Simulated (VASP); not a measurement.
**SnS2: single point with PBE0**

The system is SnS2, a sheet with vacuum.

```
S Sn
1.0
     3.66441    0.00000    0.00000
    -1.83220    3.17347    0.00000
     0.00000    0.00000   18.96837
S Sn
2 1
Direct
  0.33333 0.66667 0.42175
  0.66667 0.33333 0.57825
  0.00000 0.00000 0.50000
```

```
Program                            : VASP 6.6.1
Task                               : single point
Functional                         : PBE0
Potentials or basis                : VASP PAW PBE potentials, release 64 (S, Sn_d)
Cutoff                             : 400 eV
k mesh                             : 6 × 6 × 1
Occupations                        : gaussian, width 0.03 eV
Spin                               : no spin polarisation
Dipole correction                  : yes
Grid for exact exchange (PRECFOCK) : Normal
Further INCAR settings             : ALGO = Normal; EDIFF = 1e-06; NBANDS = 20
Share of exact exchange            : 0.25
```

```yaml
Largest_force: 0.445 eV/Å
Band_gap_on_the_k_mesh: 3.10 eV (least direct gap 3.40 eV)
```

Forces in eV/Å, atoms in the order of the input:
```
S    0.000  0.000  0.445
S    0.000  0.000 -0.445
Sn   0.000  0.000  0.000
```

Levels at points of the mesh, in eV from the valence-band top:
```csv
k point,band 10,band 11,band 12,band 13,band 14,band 15,band 16,band 17
"(0.00, 0.00, 0.00)",-0.53,-0.53,-0.09,-0.09,4.07,5.51,7.28,7.28
"(0.50, 0.00, 0.00)",-2.44,-2.31,-0.65,-0.29,3.10,6.50,8.00,8.15
```

It took 11 min on 1 thread of Intel(R) Xeon(R) Platinum 8259CL CPU @ 2.50GHz (Skylake/Cascade Lake), on a shared host, peak memory 0.27 GiB.

Caveat: the PAW data sets were made with another functional, which shifts forces and pressure a little; spin-orbit coupling is left out, which moves the levels of the heavy elements.
